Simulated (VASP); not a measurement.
PbS, 2 atoms in the cell. The structure is cubic, space group Fm-3m (No. 225). The conventional cell has a = 5.974 Å, b = 5.974 Å, c = 5.974 Å, α = 90.00°, β = 90.00°, γ = 90.00°. Within 3.9 Å of Pb (site symmetry m-3m) lie 6 S at 2.99 Å. Within 3.9 Å of S (site symmetry m-3m) lie 6 Pb at 2.99 Å. 

```yaml
Program: VASP 6.6.1
Task: G0W0 quasiparticle levels
Functional: LDA
Potentials_or_basis: VASP PAW LDA potentials, release 64 (Pb_d_GW, S_GW)
Cutoff: 500 eV
k_mesh: 4 × 4 × 4
Occupations: gaussian, width 0.01 eV
Spin: no spin polarisation
Dipole_correction: no
GW_scheme: G0W0
GW_iterations: 1
Cutoff_of_the_response_function: 60
Frequency_points: 48
Empty_bands: 30
Further_INCAR_settings: ALGO = EVGW0; EDIFF = 1e-08; NBANDS = 41
```

Potentials or basis: VASP PAW LDA potentials, release 64 (Pb_d_GW, S_GW).

The run is started by

```console
$ cat potpaw_LDA.64/Pb_d_GW/POTCAR potpaw_LDA.64/S_GW/POTCAR > POTCAR
$ cp INCAR.step1 INCAR
$ mpirun -np 1 vasp_std > vasp.out
$ cp INCAR.step2 INCAR
$ mpirun -np 1 vasp_std > vasp.out
$ cp INCAR.step3 INCAR
$ mpirun -np 1 vasp_std > vasp.out
```

Hardware: 1 thread of Intel(R) Xeon(R) 6975P-C (Granite Rapids) (shared host).

How long does it take, and how much memory?

Run time: 85 s on 1 thread of Intel(R) Xeon(R) 6975P-C (Granite Rapids) (shared host), peak memory 0.54 GiB. Counts: k points 8.
